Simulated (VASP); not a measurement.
Si7GeO15 (a cell with a defect) (vacancy hop of O beside Ge), 23 atoms in the cell. The cell holds a defect, 23 atoms: a = 8.726 Å, b = 8.726 Å, c = 7.186 Å, α = 65.69°, β = 65.69°, γ = 48.63°. 

- Program: VASP 6.6.1
- Task: single point
- Functional: PBE
- Potentials or basis: VASP PAW PBE potentials, release 64 (Si, Ge_d, O)
- Cutoff: 520 eV
- k mesh: 1 × 1 × 1
- Occupations: fermi-dirac, width 0.01 eV
- Spin: no spin polarisation
- Dipole correction: no
- Charge: 2
- Further INCAR settings: ALGO = Normal; EDIFF = 1e-06; NBANDS = 83; NELECT = 130.0

Potentials or basis: VASP PAW PBE potentials, release 64 (Si, Ge_d, O).

The run is started by

```sh
$ cat potpaw_PBE.64/Si/POTCAR potpaw_PBE.64/Ge_d/POTCAR potpaw_PBE.64/O/POTCAR > POTCAR
$ mpirun -np 1 vasp_gam > vasp.out
```

Hardware: 1 thread of Intel(R) Xeon(R) 6975P-C (Granite Rapids), with other jobs on the host.

Question: Estimate the wall time of this run.

Answer: Wall time 45 s on 1 thread of Intel(R) Xeon(R) 6975P-C (Granite Rapids), on a shared host, peak memory 0.54 GiB. Counts: scf iterations 17, k points 1.
